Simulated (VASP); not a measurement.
# SiGe4 (I-43m) in VASP: single point with PBE

Aim: the single point of SiGe4 with PBE.

Everything below comes from runs of VASP 6.6.1. Logs are shortened: lines on timing, memory, paths and dates and some standing lists are left out, and cuts for length are marked.

## Step 1: The cell of the first run

It takes space group I-43m (No. 217, cubic). Conventional cell: a = 6.164 Å, b = 6.164 Å, c = 6.164 Å, α = 90.00°, β = 90.00°, γ = 90.00°. Within 2.4 Å of Si (site symmetry -43m) lie 4 Ge at 1.84 Å. Within 2.4 Å of Ge (site symmetry 3m) lie 1 Si at 1.84 Å.

## Step 2: Single point, PBE

File INCAR:

```
  ALGO = Normal
  EDIFF = 1E-6
  ENCUT = 500
  GGA = PE
  GGA_COMPAT = F
  ISIF = 2
  ISMEAR = -1
  LASPH = T
  LCHARG = F
  LREAL = F
  LWAVE = F
  NBANDS = 38
  NELM = 120
  PREC = Accurate
  SIGMA = 0.0965
```

File KPOINTS:

```
k-points
0
Gamma
  8 8 8
```

File POSCAR:

```
SiGe4
1.0
   -3.0822040000      3.0822040000      3.0822040000
    3.0822040000     -3.0822040000      3.0822040000
    3.0822040000      3.0822040000     -3.0822040000
Si Ge
1 4
Direct
    0.0000000000      0.0000000000      0.0000000000
    0.3440000000      0.3440000000      0.3440000000
    0.6560000000      0.0000000000      0.0000000000
    0.0000000000      0.0000000000      0.6560000000
    0.0000000000      0.6560000000      0.0000000000
```

Potentials or basis: VASP PAW PBE potentials, release 64 (Si, Ge_d).

Run with:

```sh
cat potpaw_PBE.64/Si/POTCAR potpaw_PBE.64/Ge_d/POTCAR > POTCAR
mpirun -np 1 vasp_std > vasp.out
```

OUTCAR:

```text
EDIFF = 1E-6
   ENCUT = 500
   GGA = PE
   ISIF = 2
   ISMEAR = -1
   LASPH = T
   LREAL = F
   NELM = 120
   PREC = Accurate

 ion  position               nearest neighbor table
   1  0.000  0.000  0.000-   2 1.84   3 1.84   4 1.84   5 1.84
   2  0.344  0.344  0.344-   1 1.84
   3  0.656  0.000  0.000-   1 1.84
   4  0.000  0.000  0.656-   1 1.84
   5  0.000  0.656  0.000-   1 1.84

  LATTYP: Found a body centered cubic cell.
 ALAT       =     6.1644080000

  Lattice vectors:

 A1 = (  -3.0822040000,   3.0822040000,   3.0822040000)
 A2 = (   3.0822040000,  -3.0822040000,   3.0822040000)
 A3 = (   3.0822040000,   3.0822040000,  -3.0822040000)

Analysis of symmetry for initial positions (statically):
=====================================================================
 Subroutine PRICEL returns:
 Original cell was already a primitive cell.

 Routine SETGRP: Setting up the symmetry group for a
 body centered cubic supercell.

 Subroutine GETGRP returns: Found 24 space group operations
 (whereof 24 operations were pure point group operations)
 out of a pool of 48 trial point group operations.

The static configuration has the point symmetry T_d .

Analysis of symmetry for dynamics (positions and initial velocities):
=====================================================================
 Subroutine PRICEL returns:
 Original cell was already a primitive cell.

 Routine SETGRP: Setting up the symmetry group for a
 body centered cubic supercell.

 Subroutine GETGRP returns: Found 24 space group operations
 (whereof 24 operations were pure point group operations)
 out of a pool of 48 trial point group operations.

The dynamic configuration has the point symmetry T_d .

 Subroutine INISYM returns: Found 24 space group operations
 (whereof 24 operations are pure point group operations),
 and found     1 'primitive' translations

----------------------------------------------------------------------------------------

                                     Primitive cell

  volume of cell :     117.1235

  direct lattice vectors                    reciprocal lattice vectors
    -3.082204000  3.082204000  3.082204000     0.000000000  0.162221579  0.162221579
     3.082204000 -3.082204000  3.082204000     0.162221579  0.000000000  0.162221579
     3.082204000  3.082204000 -3.082204000     0.162221579  0.162221579  0.000000000

  length of vectors
     5.338533927  5.338533927  5.338533927     0.229415957  0.229415957  0.229415957

  position of ions in fractional coordinates (direct lattice)
     0.000000000  0.000000000  0.000000000
     0.344000000  0.344000000  0.344000000
     0.656000000  0.000000000  0.000000000
     0.000000000  0.000000000  0.656000000
     0.000000000  0.656000000  0.000000000

  ion indices of the primitive-cell ions
   primitive index   ion index
                 1           1
                 2           2
                 3           3
                 4           4
                 5           5

----------------------------------------------------------------------------------------

 KPOINTS: k-points

Automatic generation of k-mesh.
 Grid dimensions read from file:
 generate k-points for:    8    8    8

 Generating k-lattice:

  Cartesian coordinates                     Fractional coordinates (reciprocal lattice)
     0.000000000  0.020277697  0.020277697     0.125000000  0.000000000  0.000000000
     0.020277697  0.000000000  0.020277697     0.000000000  0.125000000  0.000000000
     0.020277697  0.020277697  0.000000000     0.000000000  0.000000000  0.125000000

  Length of vectors
     0.028676995  0.028676995  0.028676995

  Shift w.r.t. Gamma in fractional coordinates (k-lattice)
     0.000000000  0.000000000  0.000000000

 Subroutine IBZKPT returns following result:
 ===========================================

 Found     29 irreducible k-points:

 Following reciprocal coordinates:
            Coordinates               Weight
  0.000000  0.000000  0.000000      1.000000
  0.125000  0.000000  0.000000     12.000000
  0.250000  0.000000  0.000000     12.000000
  0.375000  0.000000  0.000000     12.000000
  0.500000  0.000000  0.000000      6.000000
  0.125000  0.125000  0.000000     24.000000
[... 16 lines left out ...]
 -0.250000  0.250000  0.250000      6.000000
 -0.375000  0.375000  0.250000     24.000000
 [... further k-points ...]
   k-points           NKPTS =     29   k-points in BZ     NKDIM =     29   number of bands    NBANDS=     38
   number of dos      NEDOS =    301   number of ions     NIONS =      5
   total plane-waves  NPLWV =  64000
   dimension x,y,z NGX =    40 NGY =   40 NGZ =   40
   dimension x,y,z NGXF=    80 NGYF=   80 NGZF=   80
   ions per type =               1   4
   NGX,Y,Z   is equivalent  to a cutoff of  12.46, 12.46, 12.46 a.u.
   NGXF,Y,Z  is equivalent  to a cutoff of  24.91, 24.91, 24.91 a.u.
 SYSTEM =  unknown system
   PREC   = accura    normal or accurate (medium, high low for compatibility)
   ISTART =      0    job   : 0-new  1-cont  2-samecut
   ICHARG =      2    charge: 1-file 2-atom 10-const
   ISPIN  =      1    spin polarized calculation?
   LNONCOLLINEAR =      F non collinear calculations
   LSORBIT =      F    spin-orbit coupling
   LASPH  =      T    aspherical Exc in radial PAW
   ENCUT  =  500.0 eV  36.75 Ry    6.06 a.u.   9.73  9.73  9.73*2*pi/ulx,y,z
   NELM   =    120;   NELMIN=  2; NELMDL= -5     # of ELM steps
   EDIFF  = 0.1E-05   stopping-criterion for ELM
   LREAL  =      F    real-space projection
   EDIFFG = 0.1E-04   stopping-criterion for IOM
   NSW    =      0    number of steps for IOM
   IBRION =     -1    ionic relax: 0-MD 1-quasi-New 2-CG
   NFREE  =      0    steps in history (QN), initial steepest desc. (CG)
   ISIF   =      2    stress and relaxation
   ISYM   =      2    0-nonsym 1-usesym 2-fastsym
   POTIM  = 0.5000    time-step for ionic-motion
   TEBEG  =    0.0;   TEEND  =   0.0 temperature during run
   PSTRESS=    0.0 pullay stress
   NELECT =      60.0000    total number of electrons
   NUPDOWN=      -1.0000    fix difference up-down
   EMIN   =  10.00;   EMAX   =-10.00  energy-range for DOS
   EFERMI =   0.00;   METHOD = LEGACY
   ISMEAR =    -1;   SIGMA  =   0.10  broadening in eV -4-tet -1-fermi 0-gaus
   EFERMI_NEDOS =   21; number of points for ismear=-14 and -15
   IALGO  =     38    algorithm
   IMIX   =      4    mixing-type and parameters
     AMIX     =   0.40;   BMIX     =  1.00
     AMIX_MAG =   1.60;   BMIX_MAG =  1.00
  volume/ion in A,a.u.               =      23.42       158.08
  Fermi-wavevector in a.u.,A,eV,Ry     =   1.309917  2.475385 23.346009  1.715883
  Thomas-Fermi vector in A             =   2.440483
   LORBIT       =      0    0 simple, 1 ext, 2 COOP (PROOUT), +10 PAW based schemes
   GGA     = PE    functional components
   LHFCALC =     F    Hartree Fock is set to
   AEXX    =    0.0000 exact exchange contribution
   IVDW    =     0    specifies the selected vdW correction
   LEPSILON=     F    determine dielectric tensor
   LRPA    =     F    only Hartree local field effects (RPA)
 non-spin polarized calculation
  energy-cutoff  :      500.00
  volume of cell :      117.12
 maximum number of plane-waves:      3043
   NGX = 19   NGY = 19   NGZ = 19

 number of electron      60.0000012 magnetization

 Free energy of the ion-electron system (eV)
  ---------------------------------------------------
  ext. energy  EPLUGINS =         0.00000000
  ---------------------------------------------------
  free energy    TOTEN  =        -8.56851245 eV

  energy without entropy =       -8.54199131  energy(sigma->0) =       -8.55525188

 E-fermi :   3.9434     XC(G=0):  -9.5129

 val. band max:        3.9180908482   @ k =   0.5000   0.5000   0.3750
 cond. band min:       4.0053923254   @ k =   0.5000   0.0000   0.0000
 fundamental gap:      0.0873014773
 Fermi energy:         3.9434294738

 k-point     1 :       0.0000    0.0000    0.0000
  band No.  band energies     occupation
      1     -20.9424      2.00000
      2     -20.8335      2.00000
      3     -20.8335      2.00000
      4     -20.8335      2.00000
      5     -20.7062      2.00000
      6     -20.7062      2.00000
[... 30 lines left out ...]
     37      10.8934      0.00000
     38      10.8934      0.00000

 k-point     2 :       0.1250    0.0000    0.0000
  band No.  band energies     occupation
      1     -20.9426      2.00000
      2     -20.8339      2.00000
      3     -20.8336      2.00000
      4     -20.8332      2.00000
      5     -20.7058      2.00000
      6     -20.7057      2.00000
[... 30 lines left out ...]
     37      10.8142      0.00000
     38      10.8147      0.00000

 k-point     3 :       0.2500    0.0000    0.0000
  band No.  band energies     occupation
      1     -20.9428      2.00000
      2     -20.8352      2.00000
      3     -20.8337      2.00000
      4     -20.8326      2.00000
      5     -20.7046      2.00000
      6     -20.7042      2.00000
[... 30 lines left out ...]
     37       9.9363      0.00000
     38      10.7469      0.00000

 k-point     4 :       0.3750    0.0000    0.0000
  band No.  band energies     occupation
      1     -20.9430      2.00000
      2     -20.8366      2.00000
      3     -20.8337      2.00000
      4     -20.8319      2.00000
      5     -20.7031      2.00000
      6     -20.7025      2.00000
[... 30 lines left out ...]
     37       9.7652      0.00000
     38      10.8727      0.00000
[... 703 lines left out ...]
      4     -20.8347      2.00000
      5     -20.7018      2.00000
      6     -20.7018      2.00000
[... 30 lines left out ...]
     37       9.1211      0.00000
     38       9.1211      0.00000

 k-point    23 :      -0.2500    0.2500    0.2500
  band No.  band energies     occupation
      1     -20.9431      2.00000
      2     -20.8339      2.00000
      3     -20.8339      2.00000
      4     -20.8338      2.00000
      5     -20.7032      2.00000
      6     -20.7021      2.00000
[... 30 lines left out ...]
     37       9.2471      0.00000
     38      11.5789      0.00000

 k-point    24 :      -0.3750    0.3750    0.2500
  band No.  band energies     occupation
      1     -20.9433      2.00000
      2     -20.8350      2.00000
      3     -20.8339      2.00000
      4     -20.8329      2.00000
      5     -20.7016      2.00000
      6     -20.7005      2.00000
[... 30 lines left out ...]
     37       9.6319      0.00000
     38      10.7143      0.00000

 [... further k-points ...]
[... 5 lines left out ...]
  --------------------------------------------------------------------------------------
  -------------------------------------------------------------------------------------
  Total       30.9996098     30.9996098     30.9996098      0.0000000     -0.0000000     -0.0000000
  in kB      424.0554796    424.0554796    424.0554796      0.0000000     -0.0000000     -0.0000000
  external PRESSURE =     424.0554796 kB  Pullay stress =       0.0000000 kB

 VOLUME and BASIS-vectors are now :
 -----------------------------------------------------------------------------
  energy-cutoff  :      500.00
  volume of cell :      117.12
      direct lattice vectors                 reciprocal lattice vectors
    -3.082204000  3.082204000  3.082204000     0.000000000  0.162221579  0.162221579
     3.082204000 -3.082204000  3.082204000     0.162221579  0.000000000  0.162221579
     3.082204000  3.082204000 -3.082204000     0.162221579  0.162221579  0.000000000

 POSITION                                       TOTAL-FORCE (eV/Angst)
 -----------------------------------------------------------------------------------
      0.00000      0.00000      0.00000         0.000000     -0.000000      0.000000
      1.06028      1.06028      1.06028         8.014593      8.014593      8.014593
     -2.02193      2.02193      2.02193         8.014593     -8.014593     -8.014593
      2.02193      2.02193     -2.02193        -8.014593     -8.014593      8.014593
      2.02193     -2.02193      2.02193        -8.014593      8.014593     -8.014593
 -----------------------------------------------------------------------------------
    total drift:                               -0.000004     -0.000004     -0.000006

  FREE ENERGIE OF THE ION-ELECTRON SYSTEM (eV)
  ---------------------------------------------------
  free  energy   TOTEN  =        -8.5685124478 eV

  energy  without entropy=       -8.5419913071  energy(sigma->0) =       -8.55525188
```

It took 2.7 min on 1 thread of Intel Xeon (Emerald Rapids), shared host; peak memory 0.28 GiB.

What came out:

| Item | Value |
| --- | --- |
| Free energy | -8.5685 eV |
| Pressure | 42.4 GPa |
| Largest force | 13.882 eV/Å |
| Band gap on the k mesh | zero (bands 30 and 31 overlap by 0.31 eV) |

Forces in eV/Å, atoms in the order of the input:
```
Si   0.000  0.000  0.000
Ge   8.015  8.015  8.015
Ge   8.015 -8.015 -8.015
Ge  -8.015 -8.015  8.015
Ge  -8.015  8.015 -8.015
```

Caveat: the cell stands under pressure; semilocal functionals underestimate gaps, and a narrow one can read as zero; forces of over 1 eV/Å act on the atoms, so gaps and moduli don't describe the material at rest.

The gap in the log of VASP goes by the Fermi energy; the results here count the filled bands.